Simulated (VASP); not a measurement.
# Mg2Sn (Fm-3m) in VASP: a series of runs, part 2 of 2

VASP 6.6.1. The steps go on from the part before.

## (4) Relaxation of cell and atoms, r2SCAN, target pressure 10 GPa, at which the enthalpy is minimised

The input, POSCAR:

```
Mg2Sn
1.0
    0.0000000000      3.3808439150      3.3808439150
    3.3808439150      0.0000000000      3.3808439150
    3.3808439150      3.3808439150      0.0000000000
Mg Sn
2 1
Direct
    0.2500000000      0.2500000000      0.2500000000
    0.7500000000      0.7500000000      0.7500000000
    0.0000000000      0.0000000000      0.0000000000
```

The input, INCAR.step1:

```
PREC = Accurate
ENCUT = 660
ISMEAR = 0
SIGMA = 0.01
LREAL = F
LASPH = T
NELM = 120
GGA = PE
ALGO = Normal
EDIFF = 1E-5
LWAVE = T
LCHARG = F
GGA_COMPAT = F
IBRION = 2
ISIF = 3
EDIFFG = -0.005
NELMIN = 4
NSW = 100
```

The input, INCAR.step2:

```
PREC = Accurate
ENCUT = 660
EDIFF = 1E-7
ISMEAR = 0
SIGMA = 0.01
LREAL = F
LASPH = T
NELM = 120
ALGO = Normal
ISIF = 3
LWAVE = F
LCHARG = F
METAGGA = R2SCAN
LMIXTAU = T
IBRION = 2
NSW = 100
EDIFFG = -0.002
PSTRESS = 100.0
ISTART = 1
GGA_COMPAT = F
NELMIN = 4
```

The input, KPOINTS:

```
regular mesh
0
Gamma
  12 12 12
```

Potentials or basis: VASP PAW PBE potentials, release 64 (Mg, Sn_d).

Launch:

```sh
> cat potpaw_PBE.64/Mg/POTCAR potpaw_PBE.64/Sn_d/POTCAR > POTCAR
> cp INCAR.step1 INCAR
> mpirun -np 1 vasp_std > vasp.out
> cp INCAR.step2 INCAR
> mpirun -np 1 vasp_std > vasp.out
```

OUTCAR:

```text
PREC = Accurate
   ENCUT = 660
   EDIFF = 1E-7
   ISMEAR = 0
   LREAL = F
   LASPH = T
   NELM = 120
   ISIF = 3
   METAGGA = R2SCAN
   IBRION = 2
   NSW = 100
   EDIFFG = -0.002
   PSTRESS = 100.0
   ISTART = 1
   NELMIN = 4

 ion  position               nearest neighbor table
   1  0.250  0.250  0.250-   3 2.93   3 2.93   3 2.93   3 2.93   2 3.38   2 3.38   2 3.38   2 3.38
                             2 3.38   2 3.38
   2  0.750  0.750  0.750-   3 2.93   3 2.93   3 2.93   3 2.93   1 3.38   1 3.38   1 3.38   1 3.38
                             1 3.38   1 3.38
   3  0.000  0.000  0.000-   2 2.93   2 2.93   2 2.93   1 2.93   2 2.93   1 2.93   1 2.93   1 2.93

  LATTYP: Found a face centered cubic cell.
 ALAT       =     6.7616878300

  Lattice vectors:

 A1 = (   0.0000000000,   3.3808439150,   3.3808439150)
 A2 = (   3.3808439150,   0.0000000000,   3.3808439150)
 A3 = (   3.3808439150,   3.3808439150,   0.0000000000)

Analysis of symmetry for initial positions (statically):
=====================================================================
 Subroutine PRICEL returns:
 Original cell was already a primitive cell.

 Routine SETGRP: Setting up the symmetry group for a
 face centered cubic supercell.

 Subroutine GETGRP returns: Found 48 space group operations
 (whereof 48 operations were pure point group operations)
 out of a pool of 48 trial point group operations.

[... 134 lines left out ...]
   IMIX   =      4    mixing-type and parameters
     AMIX     =   0.40;   BMIX     =  1.00
     AMIX_MAG =   1.60;   BMIX_MAG =  1.00
  volume/ion in A,a.u.               =      25.76       173.85
  Fermi-wavevector in a.u.,A,eV,Ry     =   1.007234  1.903397 13.803398  1.014521
  Thomas-Fermi vector in A             =   2.140027
   LORBIT       =      0    0 simple, 1 ext, 2 COOP (PROOUT), +10 PAW based schemes
   METAGGA = R2SCAN    functional components
   LHFCALC =     F    Hartree Fock is set to
   AEXX    =    0.0000 exact exchange contribution
   IVDW    =     0    specifies the selected vdW correction
   LEPSILON=     F    determine dielectric tensor
   LRPA    =     F    only Hartree local field effects (RPA)
 conjugate gradient relaxation of ions
 non-spin polarized calculation
 Gauss-broadening in eV      SIGMA  =   0.01
  energy-cutoff  :      660.00
  volume of cell :       77.29
 maximum number of plane-waves:      2996
   NGX = 21   NGY = 21   NGZ = 21

--------------------------------------- Ionic step        1  -------------------------------------------

 number of electron      18.0000002 magnetization

 Free energy of the ion-electron system (eV)
  ---------------------------------------------------
  ext. energy  EPLUGINS =         0.00000000
  ---------------------------------------------------
  free energy    TOTEN  =       -33.83150413 eV

  energy without entropy =      -33.83150413  energy(sigma->0) =      -33.83150413

 E-fermi :   4.3000     XC(G=0):  -9.2952

 val. band max:        4.1856408665   @ k =   0.0000   0.0000   0.0000
 cond. band min:       4.3597336976   @ k =   0.5000   0.5000   0.0000
 fundamental gap:      0.1740928310
 Fermi energy:         4.2999960180
[... 971 lines left out ...]
--------------------------------------- Ionic step        6  -------------------------------------------

 number of electron      18.0000001 magnetization

 Free energy of the ion-electron system (eV)
  ---------------------------------------------------
  ext. energy  EPLUGINS =         0.00000000
  ---------------------------------------------------
  free energy    TOTEN  =       -33.52767868 eV

  energy without entropy =      -33.52767868  energy(sigma->0) =      -33.52767868

 E-fermi :   5.5360     XC(G=0):  -9.9403

 val. band max:        5.4086585833   @ k =   0.0000   0.0000   0.0000
 cond. band min:       5.6517072928   @ k =   0.5000   0.5000   0.0000
 fundamental gap:      0.2430487096
 Fermi energy:         5.5359597675
[... 418 lines left out ...]
  energy  without entropy=      -33.5276786754  energy(sigma->0) =      -33.52767868

  enthalpy is  TOTEN    =       -29.4202199932 eV   P V=        4.1074586823

 reached required accuracy - stopping structural energy minimisation
```

OSZICAR.step1:

```text
N       E                     dE             d eps       ncg     rms          rms(c)
DAV:   1     0.945159430994E+02    0.94516E+02   -0.96948E+03  1887   0.169E+03
DAV:   2    -0.157274544505E+00   -0.94673E+02   -0.92797E+02  1897   0.344E+02
DAV:   3    -0.752800479377E+01   -0.73707E+01   -0.71800E+01  2412   0.884E+01
[... 19 lines left out ...]
       N       E                     dE             d eps       ncg     rms          rms(c)
DAV:   1    -0.743451025299E+01   -0.27829E-03   -0.54141E-03  2332   0.123E+00    0.832E-02
DAV:   2    -0.743429359646E+01    0.21666E-03   -0.40626E-04  2252   0.338E-01    0.372E-02
DAV:   3    -0.743425136106E+01    0.42235E-04   -0.11322E-04  1827   0.170E-01    0.681E-03
DAV:   4    -0.743425032393E+01    0.10371E-05   -0.46329E-06  1161   0.235E-02
   3 F= -.74342503E+01 E0= -.74342307E+01  d E =-.463430E-02
```

Run time: 68 min. Hardware: 1 thread of Oxide Virtual Turin-like, shared host; peak memory 0.32 GiB.

Results:

| Quantity | Value |
| --- | --- |
| Free energy | -33.5277 eV |
| Relaxed volume | 21.94 Å³/atom |
| Relaxed cell | a = 4.532 Å, b = 4.532 Å, c = 4.532 Å, α = 60.00°, β = 60.00°, γ = 60.00° |
| Space group after relaxing (to 0.1 Å) | Fm-3m (No. 225) |
| Energy change on relaxing (the run minimises the enthalpy) | +101.3 meV/atom |
| Ionic steps | 6 |
| Pressure after relaxing | 10.0 GPa |

The path:
```
step  energy change (eV)  largest force (eV/Å)  pressure (GPa)  volume (Å³)
   1              0.0000                0.0000           -0.21        77.29
   2              0.7824                0.0000           18.57        60.34
   3              0.3008                0.0000            9.95        65.86
   4              0.3144                0.0000           10.23        65.64
   5              0.2970                0.0000            9.87        65.92
   6              0.3038                0.0000           10.01        65.81
```

Final structure:
```
CELL_PARAMETERS angstrom
0.00000 3.20443 3.20443
3.20443 0.00000 3.20443
3.20443 3.20443 0.00000
ATOMIC_POSITIONS crystal
Mg 0.25000 0.25000 0.25000
Mg 0.75000 0.75000 0.75000
Sn 0.00000 0.00000 0.00000
```

Caveat: the cell is relaxed towards a set pressure, so the run minimises the enthalpy, not the energy; the PAW data sets were made with another functional, which shifts forces and pressure a little; spin-orbit coupling is left out, which moves the levels of the heavy elements.

## (5) Summary

| cell | pressure (GPa) |
| --- | --- |
| relaxed to 15 GPa | 15.0 |
| relaxed to 1 GPa | 1.0 |
| relaxed to 10 GPa | 10.0 |

Alike in all rows: task relaxation of cell and atoms; level r2SCAN; potentials or basis VASP PAW PBE potentials, release 64 (Mg, Sn_d); no spin polarisation; k mesh 12 × 12 × 12; cutoff (eV) 660; smearing gaussian 0.01 eV.

Caveats: the cell is relaxed towards a set pressure, so the run minimises the enthalpy, not the energy; the PAW data sets were made with another functional, which shifts forces and pressure a little; spin-orbit coupling is left out, which moves the levels of the heavy elements; the volume moved by over 15 % at a fixed basis, so the end points are rough (at least some runs).

Total energies depend on the potentials used, so only differences within one code and one set of settings carry meaning.
